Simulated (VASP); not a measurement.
Wanted: the native input for a VASP 6.6.1 run.

```
Task                   : single point
Functional             : PBE
Dispersion             : D3(BJ)
Potentials or basis    : VASP PAW PBE potentials, release 64 (H_h, Pb_d, N_h, O_h)
Cutoff                 : 1340 eV
k mesh                 : 3 × 5 × 3
Occupations            : fermi-dirac, width 0.05 eV
Spin                   : no spin polarisation
Dipole correction      : no
Further INCAR settings : ALGO = Normal; EDIFF = 1e-06; NBANDS = 57
```

The structure of HPbNO4 lies in POSCAR:

```
HPbNO4
1.0
    6.8891279802      0.0000000000      0.0042496268
    0.0000000000      4.1607256945      0.0000000000
   -3.3700366664      0.0000000000      7.1695274386
H Pb N O
2 2 2 8
Direct
    0.2245391411      0.7500000000      0.5117678179
    0.7754608589      0.2500000000      0.4882321821
    0.2993962499      0.2500000000      0.2808771281
    0.7006037501      0.7500000000      0.7191228719
    0.2171416089      0.7500000000      0.8373744102
    0.7828583911      0.2500000000      0.1626255898
    0.3286162531      0.7500000000      0.4562704037
    0.4109585898      0.7500000000      0.8738081671
    0.1556840119      0.7500000000      0.9679239308
    0.0748398539      0.7500000000      0.6686980123
    0.6713837469      0.2500000000      0.5437295963
    0.5890414102      0.2500000000      0.1261918329
    0.8443159881      0.2500000000      0.0320760692
    0.9251601461      0.2500000000      0.3313019877
```

One way to write it, as run:

INCAR

```
SYSTEM = HPbNO4
PREC = Accurate
ENCUT = 1340
EDIFF = 1E-6
ISMEAR = -1
SIGMA = 0.05
LREAL = .FALSE.
LASPH = .TRUE.
NELM = 120
ALGO = Normal
ISIF = 2
LWAVE = .FALSE.
LCHARG = .TRUE.
GGA = PE
IVDW = 12
LELF = .TRUE.
LVHAR = .TRUE.
NBANDS = 57
GGA_COMPAT = .FALSE.
```

KPOINTS

```
regular mesh
0
G
  3 5 3
  0 0 0
```

Potentials or basis: VASP PAW PBE potentials, release 64 (H_h, Pb_d, N_h, O_h).

The run is started by

```console
$ cat potpaw_PBE.64/H_h/POTCAR potpaw_PBE.64/Pb_d/POTCAR potpaw_PBE.64/N_h/POTCAR potpaw_PBE.64/O_h/POTCAR > POTCAR
$ mpirun -np 1 vasp_std > vasp.out
```

It gave:

```yaml
Pressure: -0.2 GPa
Largest_force: 0.016 eV/Å
Band_gap_on_the_k_mesh: 3.08 eV (least direct gap 3.22 eV)
Dispersion_energy_per_atom: -0.103 eV
```

Caveat: spin-orbit coupling is left out, which moves the levels of the heavy elements.

Run time: 20 min on 1 thread of Intel(R) Xeon(R) Platinum 8488C (Sapphire Rapids), with other jobs on the host, peak memory 1.1 GiB.
